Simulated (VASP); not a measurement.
## AlCo: single point with r2SCAN

The system is AlCo.

```
Al Co
1.0
     0.00000    5.70309    5.70309
     5.70309    0.00000    5.70309
     5.70309    5.70309    0.00000
Al Co
16 16
Cartesian
  0.0000 0.0000 0.0000
  2.8515 2.8515 2.8515
  2.8515 2.8515 0.0000
  5.7031 5.7031 2.8515
  2.8515 0.0000 2.8515
  5.7031 2.8515 5.7031
  5.7031 2.8515 2.8515
  8.5546 5.7031 5.7031
  0.0000 2.8515 2.8515
  2.8515 5.7031 5.7031
  2.8515 5.7031 2.8515
  5.7031 8.5546 5.7031
  2.8515 2.8515 5.7031
  5.7031 5.7031 8.5546
  5.7031 5.7031 5.7031
  8.5546 8.5546 8.5546
  1.4258 1.4258 1.4258
  4.2773 4.2773 4.2773
  4.2773 4.2773 1.4258
  7.1289 7.1289 4.2773
  4.2773 1.4258 4.2773
  7.1289 4.2773 7.1289
  7.1289 4.2773 4.2773
  9.9804 7.1289 7.1289
  1.4258 4.2773 4.2773
  4.2773 7.1289 7.1289
  4.2773 7.1289 4.2773
  7.1289 9.9804 7.1289
  4.2773 4.2773 7.1289
  7.1289 7.1289 9.9804
  7.1289 7.1289 7.1289
  9.9804 9.9804 9.9804
```

```
Program                : VASP 6.6.1
Task                   : single point
Functional             : r2SCAN
Potentials or basis    : VASP PAW PBE potentials, release 64 (Al, Co)
Cutoff                 : 660 eV
k mesh                 : 2 × 2 × 2
Occupations            : methfessel-paxton, width 0.1 eV
Spin                   : no spin polarisation
Dipole correction      : no
Further INCAR settings : LREAL = Auto; ALGO = Normal; EDIFF = 1e-06; NBANDS = 118
```

```
Pressure               : -5.7 GPa
Band gap on the k mesh : zero (bands 96 and 97 overlap by 0.15 eV)
```

Levels at points of the mesh, in eV from the Fermi level:
```tsv
k point	band 92	band 93	band 94	band 95	band 96	band 97	band 98	band 99	band 100	band 101
(0.00, 0.00, 0.00)	-0.94	-0.94	-0.16	-0.16	-0.16	-0.13	-0.13	0.26	0.26	0.26
(0.50, 0.00, 0.00)	-0.93	-0.93	-0.93	-0.87	-0.87	0.56	0.56	0.56	0.56	0.56
(0.50, 0.50, 0.00)	-0.85	-0.15	-0.15	0.02	0.02	0.02	0.02	0.19	0.19	0.19
```

Wall time 50 min on 1 thread of Oxide Virtual Turin-like Processor, on a shared host, peak memory 0.79 GiB.

Caveat: the k points lie up to 0.48 Å⁻¹ apart; the PAW data sets were made with another functional, which shifts forces and pressure a little; the run has no spin polarisation. Spin polarisation is off, so any magnetic state and its effect on volume and gap are missing.
